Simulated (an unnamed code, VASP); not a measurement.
One calculation of Eu, two programs

The input INCAR:

```
SYSTEM = Eu
PREC = Accurate
ENCUT = 600
EDIFF = 1E-6
ISMEAR = -1
SIGMA = 0.05
LREAL = .False.
LASPH = .True.
NELM = 150
ALGO = Normal
ISIF = 3
LWAVE = .False.
LCHARG = .False.
ISPIN = 2
MAGMOM = 7
LORBIT = 11
LMAXMIX = 6
GGA = CA
IBRION = 2
NSW = 80
EDIFFG = -0.01
```

Contents of KPOINTS:

```
Automatic mesh
0
Gamma
  10 10 10
  0 0 0
```

File POSCAR:

```
Eu
1.0
    0.0000000000      2.8669503490      2.8669503490
    2.8669503490      0.0000000000      2.8669503490
    2.8669503490      2.8669503490      0.0000000000
Eu
1
Direct
    0.0000000000      0.0000000000      0.0000000000
```

Input for the unnamed code:

```yaml
crystal:
  lattice:
    - [0.0, 2.866950349, 2.866950349]
    - [2.866950349, 0.0, 2.866950349]
    - [2.866950349, 2.866950349, 0.0]
  atoms:
    - { symbol: Eu, position: [0.0, 0.0, 0.0], spin: 7.0 }
hamiltonian:
  xc: lda
  pseudopotentials:
    kind: paw
    paw:
      Eu: "pseudopotentials/Eu.paw"
basis:
  ecutwfc: 420
  fft_grid_basis: typed
kpoints:
  mp_grid: { grid: [10, 10, 10], shift: [0, 0, 0] }
magnetization:
  spin_polarized: true
scf:
  occupations: { method: fermi_dirac, width: 0.05 }
relax:
  max_steps: 60
  f_tol: 0.01
  cell: {}
output:
  write_density: true
  write_potential: true
  elf: true
  volumetric_format: npy
```

Alike in both runs: task relaxation of cell and atoms; functional LDA; k mesh 10 × 10 × 10; occupations fermi-dirac, width 0.05 eV; collinear spin.

|  | VASP | unnamed code |
| --- | --- | --- |
| version | VASP 6.6.1 | unnamed code |
| potentials or method | VASP PAW PBE potentials, release 64 (Eu), cutoff 600 eV | plane waves (420 eV) with PAW, scalar-relativistic |
| valence electrons in the cell | 17 | 17 |

The unnamed code gave:

- net moment per atom (μB): 7.42
- size of the moment on the site where the two differ most (μB): 7.10
- relaxed volume (Å³/atom): 34.81
- relaxed cell length with the largest relative difference (Å): 3.665

Problem. What did VASP give for the same quantities?

Solution. net moment per atom (μB): 7.38; size of the moment on the site where the two differ most (μB): 6.72; relaxed volume (Å³/atom): 34.59; relaxed cell length with the largest relative difference (Å): 3.657.

VASP's potentials were made for PBE, not for LDA, and the unnamed code warns of the same on its side. LDA's correlation is that of Perdew and Zunger in VASP and of Perdew and Wang (1992) in the unnamed code. Site moments also hang on the region over which each program counts them.

Neither program's run includes spin-orbit coupling. Noted on VASP's run: the volume moved by over 15 %.

Run times:

|  | unnamed code | VASP |
| --- | --- | --- |
| wall time | 65 s | not given |
| run on | 4 threads | 1 core |
| processor | Intel Xeon at 2.5 GHz (Skylake/Cascade Lake) | AMD EPYC 9R45 (Zen 5) |
| launch command | `dft run input.yaml --threads 4 --pin off --max-ram 8192MiB --backend cpu --events-out ev --progress --plain --runs-dir out` | `mpirun -np 1 vasp_std > vasp.out` |

Each run was timed once on a shared host, so it is rough. The unnamed code's time covers its whole relaxation, of 8 steps. The unnamed code was a development build.
